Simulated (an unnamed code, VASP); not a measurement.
# One calculation of GaP, two programs

The input POSCAR:

```
GaP
1.0
    0.0204393750      2.7252500000      2.7252500000
    2.7252500000      0.0204393750      2.7252500000
    2.7456893750      2.7456893750      0.0000000000
Ga P
1 1
Direct
    0.0000000000      0.0000000000      0.0000000000
    0.7500000000      0.7500000000      0.7500000000
```

INCAR.step1

```
SYSTEM = GaP
PREC     = Accurate       ! precision mode
ENCUT    = 520            ! plane-wave cutoff, eV
ISMEAR   = 0              ! smearing method
SIGMA    = 0.05           ! smearing width, eV
LREAL    = .False.        ! projectors in reciprocal space
LASPH    = .True.         ! aspherical terms in the spheres
NELM     = 80             ! most SCF steps
NBANDS   = 16             ! bands
GGA      = PE             ! functional
ALGO     = Normal         ! electronic algorithm
EDIFF    = 1E-4           ! SCF threshold, eV
LWAVE    = .True.         ! write WAVECAR
LCHARG   = .False.        ! write CHGCAR
```

Contents of INCAR.step2:

```
SYSTEM = GaP
PREC     = Accurate       ! precision mode
ENCUT    = 520            ! plane-wave cutoff, eV
EDIFF    = 1E-6           ! SCF threshold, eV
ISMEAR   = 0              ! smearing method
SIGMA    = 0.05           ! smearing width, eV
LREAL    = .False.        ! projectors in reciprocal space
LASPH    = .True.         ! aspherical terms in the spheres
NELM     = 80             ! most SCF steps
ALGO     = Normal         ! electronic algorithm
ISIF     = 2              ! what is computed and relaxed
LWAVE    = .False.        ! write WAVECAR
LCHARG   = .False.        ! write CHGCAR
METAGGA  = R2SCAN         ! meta-GGA
LMIXTAU  = .True.       
NBANDS   = 16             ! bands
ISTART   = 1
```

KPOINTS

```
Automatic mesh
0
Gamma
  8 8 8
  0 0 0
```

Input for the unnamed code:

```yaml
crystal:
  lattice:
    - [0.020439375, 2.72525, 2.72525]
    - [2.72525, 0.020439375, 2.72525]
    - [2.745689375, 2.745689375, 0.0]
  atoms:
    - { symbol: Ga, position: [0.0, 0.0, 0.0] }
    - { symbol: P, position: [0.75, 0.75, 0.75] }
basis:
  ecutwfc: 500
kpoints:
  mp_grid: { grid: [8, 8, 8] }
hamiltonian:
  xc: r2scan
scf:
  occupations: { method: gaussian, width: 0.05 }
output:
  forces: true
  stress: true
  eigenvalues: true
```

Change from the starting cell: strain +0.0150 x Voigt [0, 0, 0, 0, 0, 1], atoms carried along.

Alike in both runs: task single point; functional r2SCAN; k mesh 8 × 8 × 8; occupations gaussian, width 0.05 eV; no spin polarisation.

|  | VASP | unnamed code |
| --- | --- | --- |
| version | VASP 6.6.1 | unnamed code |
| potentials or method | VASP PAW PBE potentials, release 64 (Ga_d, P) | scalar-relativistic, plane waves, PAW |
| plane-wave cutoff (eV) | 520 | 500 |
| valence electrons in the cell | 18 | 18 |

|  | VASP | unnamed code | unnamed code less VASP |
| --- | --- | --- | --- |
| gap on the k mesh at the Fermi level (eV) | 1.84 | 1.84 | -0.005 |
| least direct gap on the mesh (eV) | 2.31 | 2.33 | +0.022 |
| pressure (GPa) | 0.0 | 0.1 | +0.05 |
| traceless stress, the component that is largest in VASP (GPa) | -1.43 | -1.42 | +0.013 |
| rms of the force components (eV/Å) | 0.063 | 0.064 | +0.0008 |

VASP's potentials were made for PBE, not for r2SCAN. Atom by atom the forces differ by 0.001 eV/Å (rms over components).

Run times:

- unnamed code: 11 s of wall time on 1 thread of an Arm Neoverse V2, started by `dft run input.yaml --threads 1 --pin off --max-ram 2560MiB --backend cpu --events-out ev --progress --plain --runs-dir out`.

Each time is that of a single run on a shared host, so it is rough. A time includes anything else that the run computed. The unnamed code was a development build.
